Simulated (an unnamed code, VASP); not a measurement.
One calculation of FeCo3, two programs

INCAR

```
SYSTEM = FeCo3
ALGO = Normal
EDIFF = 1E-6
ENCUT = 520
GGA = PS
ISIF = 2
ISMEAR = 0
ISPIN = 2
LASPH = .True.
LCHARG = .False.
LMAXMIX = 4
LORBIT = 11
LREAL = .False.
LWAVE = .False.
MAGMOM = 2.77 1.78 1.78 1.78
NBANDS = 30
NELM = 150
PREC = Accurate
SIGMA = 0.1
```

Contents of KPOINTS:

```
k-points
0
Gamma
  12 12 12
  0 0 0
```

File POSCAR:

```
FeCo3
1.0
    3.5560544490      0.0000000000      0.0000000000
    0.0000000000      3.5560544490      0.0000000000
    0.0000000000      0.0000000000      3.5560544490
Fe Co
1 3
Direct
    0.0000000000      0.0000000000      0.0000000000
    0.5000000000      0.5000000000      0.0000000000
    0.5000000000      0.0000000000      0.5000000000
    0.0000000000      0.5000000000      0.5000000000
```

Input for the unnamed code:

```yaml
crystal:
  lattice:
    - [3.556054449, 0.0, 0.0]
    - [0.0, 3.556054449, 0.0]
    - [0.0, 0.0, 3.556054449]
  atoms:
    - { symbol: Fe, position: [0.0, 0.0, 0.0], spin: 2.77 }
    - { symbol: Co, position: [0.5, 0.5, 0.0], spin: 1.78 }
    - { symbol: Co, position: [0.5, 0.0, 0.5], spin: 1.78 }
    - { symbol: Co, position: [0.0, 0.5, 0.5], spin: 1.78 }
basis:
  ecutwfc: 420
kpoints:
  mp_grid: { grid: [12, 12, 12] }
hamiltonian:
  xc: pbesol
scf:
  occupations: { method: gaussian, width: 0.1 }
output:
  forces: true
  stress: true
  eigenvalues: true
  populations: true
magnetization:
  spin_polarized: true
```

Alike in both runs: task single point; functional PBEsol; k mesh 12 × 12 × 12; occupations gaussian, width 0.1 eV; collinear spin.

|  | VASP | unnamed code |
| --- | --- | --- |
| version | VASP 6.6.1 | unnamed code |
| potentials or method | VASP PAW PBE potentials, release 64 (Fe, Co) | scalar-relativistic, plane waves, PAW |
| plane-wave cutoff (eV) | 520 | 420 |
| valence electrons in the cell | 35 | 67 |

```tsv
	VASP	unnamed code	unnamed code less VASP
gap on the k mesh at the Fermi level (eV)	none	none	-
pressure (GPa)	-12.0	-11.4	+0.53
net moment per atom (μB)	1.86	1.87	+0.009
size of the moment on the site where the two differ most (μB)	1.62	1.69	+0.063
```

VASP's potentials were made for PBE, not for PBEsol. Site moments also hang on the region over which each program counts them. A gap of «none» marks a metal or a gap that the smearing closes. With one functional, cell and mesh, what is left measures potentials, basis and numerics. VASP's potentials hold 35 valence electrons a cell and the unnamed code's 67, so a difference there can come from the potentials and not from the codes.

Run times:

- unnamed code: 24 s of wall time on 1 thread of an AMD EPYC 7R13 (Zen 3), started by `dft run input.yaml --threads 1 --pin off --max-ram 2560MiB --backend cpu --events-out ev --progress --plain --runs-dir out`.

Each time is that of a single run on a shared host, so it is rough. A run may also have computed things that aren't shown. The unnamed code was a development build.
